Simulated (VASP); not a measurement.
# Li8LaNb7O23 (a cell with a defect) in VASP: relaxation of the atoms with PBE

Aim: the relaxation of the atoms of Li8LaNb7O23 (a cell with a defect) with PBE.

All numbers are computed with VASP 6.6.1; they aren't measurements. Logs are shortened: lines on timing, memory, paths and dates and some standing lists are left out, and cuts for length are marked.

## Step 1: The cell of the first run

The cell holds a defect, 39 atoms: a = 5.550 Å, b = 11.101 Å, c = 11.101 Å, α = 55.75°, β = 55.75°, γ = 55.75°.

## Step 2: Relaxation of the atoms, PBE

The input, INCAR:

```
PREC = Accurate ; ENCUT = 650
EDIFF = 1E-7 ; ISMEAR = 0
SIGMA = 0.01 ; LREAL = Auto
LASPH = True ; NELM = 200
ALGO = Normal ; ISIF = 2
LWAVE = False ; LCHARG = False
GGA = PE ; IBRION = 2
NSW = 100 ; EDIFFG = -0.03
GGA_COMPAT = False ; NELMIN = 4
LMAXMIX = 6 ; ISYM = -1
```

The input, KPOINTS:

```
explicit points
1
Reciprocal
  0.25000000   0.25000000   0.25000000 1
```

The input, POSCAR:

```
Li8LaNb7O23
1.0
    2.5949501400      1.4981951600      4.6722232500
   -5.1899002700      2.9963903200      9.3444465000
    0.0000000000     -5.9927806400      9.3444465000
Li Nb O La
8 7 23 1
Direct
    0.7183582900      0.3591791400      0.3591791400
    0.2183582900      0.1091791400      0.1091791400
    0.7183582900      0.3591791400      0.8591791400
    0.2183582900      0.1091791400      0.6091791400
    0.7183582900      0.8591791400      0.3591791400
    0.2183582900      0.6091791400      0.1091791400
    0.7183582900      0.8591791400      0.8591791400
    0.2183582900      0.6091791400      0.6091791400
    0.9994820100      0.4997410100      0.4997410100
    0.4994820100      0.2497410100      0.2497410100
    0.9994820100      0.4997410100      0.9997410100
    0.9994820100      0.9997410100      0.4997410100
    0.4994820100      0.7497410100      0.2497410100
    0.9994820100      0.9997410100      0.9997410100
    0.4994820100      0.7497410100      0.7497410100
    0.2789058900      0.3209637500      0.4447556600
    0.6419275000      0.4447556600      0.1394529400
    0.8895113200      0.1394529400      0.3209637500
    0.3895113200      0.0709637500      0.3894529400
    0.7789058900      0.1947556600      0.0709637500
    0.1419275000      0.3894529400      0.1947556600
    0.2789058900      0.3209637500      0.9447556600
    0.6419275000      0.4447556600      0.6394529400
    0.8895113200      0.1394529400      0.8209637500
    0.7789058900      0.1947556600      0.5709637500
    0.1419275000      0.3894529400      0.6947556600
    0.2789058900      0.8209637500      0.4447556600
    0.6419275000      0.9447556600      0.1394529400
    0.8895113200      0.6394529400      0.3209637500
    0.3895113200      0.5709637500      0.3894529400
    0.7789058900      0.6947556600      0.0709637500
    0.1419275000      0.8894529400      0.1947556600
    0.2789058900      0.8209637500      0.9447556600
    0.6419275000      0.9447556600      0.6394529400
    0.8895113200      0.6394529400      0.8209637500
    0.3895113200      0.5709637500      0.8894529400
    0.7789058900      0.6947556600      0.5709637500
    0.1419275000      0.8894529400      0.6947556600
    0.4994820100      0.2497410100      0.7497410100
```

Potentials or basis: VASP PAW PBE potentials, release 64 (Li_sv, Nb_sv, O, La).

The run is started by

```sh
> cat potpaw_PBE.64/Li_sv/POTCAR potpaw_PBE.64/Nb_sv/POTCAR potpaw_PBE.64/O/POTCAR potpaw_PBE.64/La/POTCAR > POTCAR
> mpirun -np 1 vasp_std > vasp.out
```

OUTCAR:

```text
PREC = Accurate
   ENCUT = 650
   EDIFF = 1E-7
   ISMEAR = 0
   LREAL = Auto
   LASPH = True
   NELM = 200
   ISIF = 2
   GGA = PE
   IBRION = 2
   NSW = 100
   EDIFFG = -0.03
   NELMIN = 4
   ISYM = -1

 ion  position               nearest neighbor table
   1  0.718  0.359  0.359-  21 2.08  25 2.08  30 2.08  16 2.27  18 2.27  17 2.27
   2  0.218  0.109  0.109-  28 2.08  22 2.08  18 2.08  20 2.27  32 2.27  39 3.08
   3  0.718  0.359  0.859-  26 2.08  20 2.08  36 2.08  22 2.27  24 2.27  23 2.27  39 3.07
   4  0.218  0.109  0.609-  34 2.08  16 2.08  24 2.08  25 2.27  19 2.27  38 2.27  39 3.08
   5  0.718  0.859  0.359-  32 2.08  37 2.08  19 2.08  27 2.27  29 2.27  28 2.27
   6  0.218  0.609  0.109-  17 2.08  33 2.08  29 2.08  31 2.27  36 2.27  21 2.27
   7  0.718  0.859  0.859-  38 2.08  31 2.08  33 2.27  35 2.27  34 2.27
   8  0.218  0.609  0.609-  23 2.08  27 2.08  35 2.08  37 2.27  30 2.27  26 2.27  39 3.08
   9  0.999  0.500  0.500-  23 1.88  29 1.88  16 1.88  37 2.16  26 2.16  30 2.16
  10  0.499  0.250  0.250-  21 1.88  19 1.88  20 1.88  16 2.16  17 2.16  18 2.16
  11  0.999  0.500  1.000-  17 1.88  35 1.88  22 1.88  31 2.16  21 2.16  36 2.16
  12  0.999  1.000  0.500-  34 1.88  18 1.88  27 1.88  25 2.16  38 2.16  19 2.16
  13  0.499  0.750  0.250-  32 1.88  30 1.88  31 1.88  27 2.16  28 2.16  29 2.16
  14  0.999  1.000  1.000-  28 1.88  24 1.88  33 1.88  20 2.16  32 2.16
  15  0.499  0.750  0.750-  38 1.88  36 1.88  37 1.88  33 2.16  34 2.16  35 2.16
  16  0.279  0.321  0.445-   9 1.88   4 2.08  10 2.16   1 2.27
  17  0.642  0.445  0.139-  11 1.88   6 2.08  10 2.16   1 2.27
  18  0.890  0.139  0.321-  12 1.88   2 2.08  10 2.16   1 2.27
  19  0.390  0.071  0.389-  10 1.88   5 2.08  12 2.16   4 2.27
  20  0.779  0.195  0.071-  10 1.88   3 2.08  14 2.16   2 2.27
  21  0.142  0.389  0.195-  10 1.88   1 2.08  11 2.16   6 2.27
[... 15 lines left out ...]
  37  0.779  0.695  0.571-  15 1.88   5 2.08   9 2.16   8 2.27
  38  0.142  0.889  0.695-  15 1.88   7 2.08  12 2.16   4 2.27
  39  0.499  0.250  0.750-  26 1.88  25 1.88  22 2.16  23 2.16  24 2.16   3 3.07   8 3.08   2 3.08
                             4 3.08

IMPORTANT INFORMATION: All symmetrisations will be switched off!
NOSYMM: (Re-)initialisation of all symmetry stuff for point group C_1.

----------------------------------------------------------------------------------------

                                     Primitive cell

  volume of cell :     435.9455

  direct lattice vectors                    reciprocal lattice vectors
     2.594950140  1.498195160  4.672223250     0.192681930  0.111244964  0.071343623
    -5.189900270  2.996390320  9.344446500    -0.096340965  0.055622482  0.035671811
     0.000000000 -5.992780640  9.344446500     0.000000000 -0.111244964  0.035671811

  length of vectors
     5.550497731 11.100995458 11.100995459     0.233648626  0.116824313  0.116824313

  position of ions in fractional coordinates (direct lattice)
     0.718358290  0.359179140  0.359179140
     0.218358290  0.109179140  0.109179140
     0.718358290  0.359179140  0.859179140
     0.218358290  0.109179140  0.609179140
     0.718358290  0.859179140  0.359179140
     0.218358290  0.609179140  0.109179140
[... 31 lines left out ...]
     0.141927500  0.889452940  0.694755660
     0.499482010  0.249741010  0.749741010

  ion indices of the primitive-cell ions
   primitive index   ion index
                 1           1
                 2           2
                 3           3
                 4           4
                 5           5
                 6           6
[... 31 lines left out ...]
                38          38
                39          39

----------------------------------------------------------------------------------------

 KPOINTS: explicit points

Read explicit list of k-points.

 Found      1 k-points:

 Following reciprocal coordinates:
            Coordinates               Weight
  0.250000  0.250000  0.250000      1.000000
   k-points           NKPTS =      1   k-points in BZ     NKDIM =      1   number of bands    NBANDS=    158
   number of dos      NEDOS =    301   number of ions     NIONS =     39
   total plane-waves  NPLWV = 442368
   dimension x,y,z NGX =    48 NGY =   96 NGZ =   96
   dimension x,y,z NGXF=    96 NGYF=  192 NGZF=  192
   ions per type =               8   7  23   1
   NGX,Y,Z   is equivalent  to a cutoff of  14.38, 14.38, 14.38 a.u.
   NGXF,Y,Z  is equivalent  to a cutoff of  28.75, 28.75, 28.75 a.u.
 SYSTEM =  unknown system
   PREC   = accura    normal or accurate (medium, high low for compatibility)
   ISTART =      0    job   : 0-new  1-cont  2-samecut
   ICHARG =      2    charge: 1-file 2-atom 10-const
   ISPIN  =      1    spin polarized calculation?
   LNONCOLLINEAR =      F non collinear calculations
   LSORBIT =      F    spin-orbit coupling
   LASPH  =      T    aspherical Exc in radial PAW
   ENCUT  =  650.0 eV  47.77 Ry    6.91 a.u.  11.54 23.08 23.08*2*pi/ulx,y,z
   NELM   =    200;   NELMIN=  4; NELMDL= -5     # of ELM steps
   EDIFF  = 0.1E-06   stopping-criterion for ELM
   LREAL  =      T    real-space projection
   EDIFFG = -.3E-01   stopping-criterion for IOM
   NSW    =    100    number of steps for IOM
   IBRION =      2    ionic relax: 0-MD 1-quasi-New 2-CG
   NFREE  =      1    steps in history (QN), initial steepest desc. (CG)
   ISIF   =      2    stress and relaxation
   ISYM   =     -1    0-nonsym 1-usesym 2-fastsym
   POTIM  = 0.5000    time-step for ionic-motion
   TEBEG  =    0.0;   TEEND  =   0.0 temperature during run
   PSTRESS=    0.0 pullay stress
   NELECT =     264.0000    total number of electrons
   NUPDOWN=      -1.0000    fix difference up-down
   EMIN   =  10.00;   EMAX   =-10.00  energy-range for DOS
   EFERMI =   0.00;   METHOD = LEGACY
   ISMEAR =     0;   SIGMA  =   0.01  broadening in eV -4-tet -1-fermi 0-gaus
   EFERMI_NEDOS =   21; number of points for ismear=-14 and -15
   IALGO  =     38    algorithm
   IMIX   =      4    mixing-type and parameters
     AMIX     =   0.40;   BMIX     =  1.00
     AMIX_MAG =   1.60;   BMIX_MAG =  1.00
  volume/ion in A,a.u.               =      11.18        75.43
  Fermi-wavevector in a.u.,A,eV,Ry     =   1.385050  2.617365 26.100913  1.918363
  Thomas-Fermi vector in A             =   2.509496
   LORBIT       =      0    0 simple, 1 ext, 2 COOP (PROOUT), +10 PAW based schemes
   GGA     = PE    functional components
   LHFCALC =     F    Hartree Fock is set to
   AEXX    =    0.0000 exact exchange contribution
   IVDW    =     0    specifies the selected vdW correction
   LEPSILON=     F    determine dielectric tensor
   LRPA    =     F    only Hartree local field effects (RPA)
 conjugate gradient relaxation of ions
 non-spin polarized calculation
 Gauss-broadening in eV      SIGMA  =   0.01
  energy-cutoff  :      650.00
  volume of cell :      435.95
 maximum number of plane-waves:     16398
 NGX is ok and might be reduce to    48

--------------------------------------- Ionic step        1  -------------------------------------------

 number of electron     263.9999973 magnetization

 Free energy of the ion-electron system (eV)
  ---------------------------------------------------
  ext. energy  EPLUGINS =         0.00000000
  ---------------------------------------------------
  free energy    TOTEN  =      -301.51089840 eV

  energy without entropy =     -301.51089840  energy(sigma->0) =     -301.51089840

------------------------ aborting loop because EDIFF is reached ----------------------------------------

  FORCE on cell =-STRESS in cart. coord.  units (eV):
  Direction    XX          YY          ZZ          XY          YZ          ZX
  --------------------------------------------------------------------------------------
  -------------------------------------------------------------------------------------
  Total       23.7905152     12.3531867     17.2721650      6.3273411     -6.4429813      3.5420257
  in kB       87.4343720     45.4001567     63.4782763     23.2541033    -23.6791016     13.0175739
  external PRESSURE =      65.4376016 kB  Pullay stress =       0.0000000 kB
[... 200 lines left out ...]
  FREE ENERGIE OF THE ION-ELECTRON SYSTEM (eV)
  ---------------------------------------------------
  free  energy   TOTEN  =      -305.2229872021 eV

  energy  without entropy=     -305.2229872021  energy(sigma->0) =     -305.22298720

[... ionic steps 4 to 47 ...]

--------------------------------------- Ionic step       48  -------------------------------------------

 number of electron     264.0000005 magnetization

------------------------ aborting loop because EDIFF is reached ----------------------------------------

  FORCE on cell =-STRESS in cart. coord.  units (eV):
  Direction    XX          YY          ZZ          XY          YZ          ZX
  --------------------------------------------------------------------------------------
  -------------------------------------------------------------------------------------
  Total        4.1422261      5.6351240      3.4605407      1.1135937      2.4715129     -1.5019203
  in kB       15.2234172     20.7100824     12.7181021      4.0926549      9.0832491     -5.5198240
  external PRESSURE =      16.2172006 kB  Pullay stress =       0.0000000 kB
[... 131 lines left out ...]
  energy  without entropy=     -307.2244674660  energy(sigma->0) =     -307.22446747

--------------------------------------- Ionic step       50  -------------------------------------------

 number of electron     264.0000005 magnetization

 Free energy of the ion-electron system (eV)
  ---------------------------------------------------
  ext. energy  EPLUGINS =         0.00000000
  ---------------------------------------------------
  free energy    TOTEN  =      -307.22475423 eV

  energy without entropy =     -307.22475423  energy(sigma->0) =     -307.22475423

 E-fermi :   3.6960     XC(G=0): -10.5843

 val. band max:        3.6491967553   @ k =   0.2500   0.2500   0.2500
 cond. band min:       7.1029975835   @ k =   0.2500   0.2500   0.2500
 fundamental gap:      3.4538008282
 Fermi energy:         3.6959926840

 k-point     1 :       0.2500    0.2500    0.2500
  band No.  band energies     occupation
      1     -50.7669      2.00000
      2     -50.7461      2.00000
      3     -50.7140      2.00000
      4     -50.6717      2.00000
      5     -50.6704      2.00000
      6     -50.5630      2.00000
[... 136 lines left out ...]
    143       8.0763      0.00000
    144       8.1507      0.00000
 [bands above 144 left out]

------------------------ aborting loop because EDIFF is reached ----------------------------------------

  FORCE on cell =-STRESS in cart. coord.  units (eV):
  Direction    XX          YY          ZZ          XY          YZ          ZX
  --------------------------------------------------------------------------------------
  -------------------------------------------------------------------------------------
  Total        4.1051609      5.5825210      3.4014294      1.0400111      2.4571542     -1.5483293
  in kB       15.0871960     20.5167569     12.5008575      3.8222258      9.0304785     -5.6903855
  external PRESSURE =      16.0349368 kB  Pullay stress =       0.0000000 kB
[... 54 lines left out ...]
  FREE ENERGIE OF THE ION-ELECTRON SYSTEM (eV)
  ---------------------------------------------------
  free  energy   TOTEN  =      -307.2247542296 eV

  energy  without entropy=     -307.2247542296  energy(sigma->0) =     -307.22475423

 reached required accuracy - stopping structural energy minimisation
```

It took 2.1 h on 1 thread of AMD EPYC 9R45 (Zen 5), shared host; peak memory 1 GiB.

What came out:

* Free energy: -307.2248 eV
* Energy gained by relaxing: 146.5 meV/atom
* Ionic steps: 50
* Pressure after relaxing: 1.6 GPa
* Largest force after relaxing: 0.028 eV/Å
* Band gap on the k mesh: 3.45 eV

Forces on the atoms (eV/Å):
```
Li   0.001 -0.005  0.006
Li   0.008  0.002  0.008
Li   0.006  0.002 -0.008
Li  -0.004 -0.004 -0.007
Li   0.004  0.002  0.000
Li  -0.003 -0.003 -0.006
Li   0.011 -0.008 -0.003
Li   0.000 -0.005 -0.001
Nb  -0.015  0.001 -0.007
Nb   0.003  0.011 -0.004
Nb  -0.014 -0.002  0.003
Nb   0.000  0.008 -0.002
Nb   0.007  0.004  0.026
Nb  -0.002  0.006 -0.014
Nb   0.000  0.012 -0.004
O    0.007  0.007 -0.006
O    0.004  0.004  0.007
O   -0.001 -0.002  0.005
O    0.012 -0.003 -0.001
O   -0.010 -0.015  0.004
O    0.010 -0.001 -0.007
O    0.005  0.006 -0.002
O    0.002 -0.007 -0.004
O    0.017  0.004  0.009
O   -0.008 -0.004  0.005
O   -0.009 -0.002  0.009
O   -0.001 -0.005  0.007
O    0.011  0.005  0.010
O   -0.009 -0.007 -0.006
O    0.009  0.001 -0.003
O   -0.003  0.000  0.001
O   -0.010  0.008 -0.002
O   -0.007  0.002 -0.007
O   -0.003 -0.001 -0.001
O    0.004  0.007  0.003
O   -0.001 -0.011 -0.011
O   -0.001 -0.008  0.001
O   -0.013  0.001  0.008
La  -0.007  0.004 -0.007
```

Stress tensor (GPa, compression positive):
```
 1.51  0.38 -0.57
 0.38  2.05  0.90
-0.57  0.90  1.25
```

The path:
```tsv
step	energy change (eV)	largest force (eV/Å)	pressure (GPa)
1	0.0000	9.2742	6.54
3	-3.7121	4.2284	5.53
5	-4.6365	1.9847	3.15
7	-5.1181	2.0165	1.36
9	-5.3458	1.1526	1.35
11	-5.4805	0.8198	1.54
13	-5.5383	0.4834	1.62
15	-5.5966	0.5153	1.65
17	-5.6236	0.2500	1.54
19	-5.6420	0.2872	1.64
21	-5.6606	0.2869	1.77
23	-5.6714	0.1766	1.78
25	-5.6799	0.2295	1.69
27	-5.6868	0.1594	1.66
29	-5.6933	0.1219	1.66
31	-5.6973	0.0997	1.64
33	-5.7014	0.1702	1.68
35	-5.7047	0.1183	1.68
37	-5.7073	0.1049	1.62
39	-5.7092	0.0983	1.59
41	-5.7109	0.0676	1.60
43	-5.7120	0.0602	1.63
45	-5.7127	0.0568	1.62
47	-5.7132	0.0468	1.63
49	-5.7136	0.0433	1.62
50	-5.7139	0.0275	1.60
```

Final structure:
```cif
data_structure
_symmetry_space_group_name_H-M 'P 1'
_symmetry_Int_Tables_number 1
_cell_length_a 5.5505
_cell_length_b 11.1010
_cell_length_c 11.1010
_cell_angle_alpha 55.746
_cell_angle_beta 55.746
_cell_angle_gamma 55.746
_cell_volume 435.95
loop_
_atom_site_label
_atom_site_type_symbol
_atom_site_fract_x
_atom_site_fract_y
_atom_site_fract_z
_atom_site_occupancy
Li1 Li 0.71933 0.35631 0.35903 1
Li2 Li 0.17472 0.11582 0.13741 1
Li3 Li 0.70902 0.36237 0.86135 1
Li4 Li 0.23118 0.11020 0.60806 1
Li5 Li 0.71881 0.85195 0.37205 1
Li6 Li 0.21920 0.60729 0.11490 1
Li7 Li 0.77334 0.81959 0.85233 1
Li8 Li 0.20310 0.60513 0.61050 1
Nb1 Nb 0.98248 0.49618 0.50778 1
Nb2 Nb 0.50137 0.24784 0.25012 1
Nb3 Nb 0.99769 0.49771 0.00622 1
Nb4 Nb 0.99515 0.00728 0.50253 1
Nb5 Nb 0.50279 0.74482 0.25473 1
Nb6 Nb 0.97839 0.98659 0.01841 1
Nb7 Nb 0.50009 0.74957 0.75226 1
O1 O 0.27258 0.32263 0.44223 1
O2 O 0.64130 0.44301 0.14053 1
O3 O 0.86967 0.14120 0.32697 1
O4 O 0.41575 0.06283 0.37762 1
O5 O 0.80905 0.19324 0.06778 1
O6 O 0.14051 0.39009 0.19733 1
O7 O 0.28679 0.31420 0.96364 1
O8 O 0.62184 0.45195 0.63042 1
O9 O 0.02413 0.13549 0.81704 1
O10 O 0.83736 0.19099 0.54544 1
O11 O 0.08528 0.42041 0.68325 1
O12 O 0.27984 0.83241 0.42805 1
O13 O 0.60257 0.97020 0.09296 1
O14 O 0.87199 0.65706 0.31320 1
O15 O 0.38049 0.57550 0.38158 1
O16 O 0.77925 0.69258 0.06976 1
O17 O 0.13378 0.89471 0.18676 1
O18 O 0.28531 0.81627 0.95113 1
O19 O 0.64415 0.94449 0.65125 1
O20 O 0.89421 0.63432 0.82164 1
O21 O 0.38868 0.57253 0.88938 1
O22 O 0.75883 0.70769 0.56799 1
O23 O 0.13315 0.89334 0.70160 1
La1 La 0.47279 0.22597 0.76805 1
```

Caveat: spin-orbit coupling is left out, which moves the levels of the heavy elements.
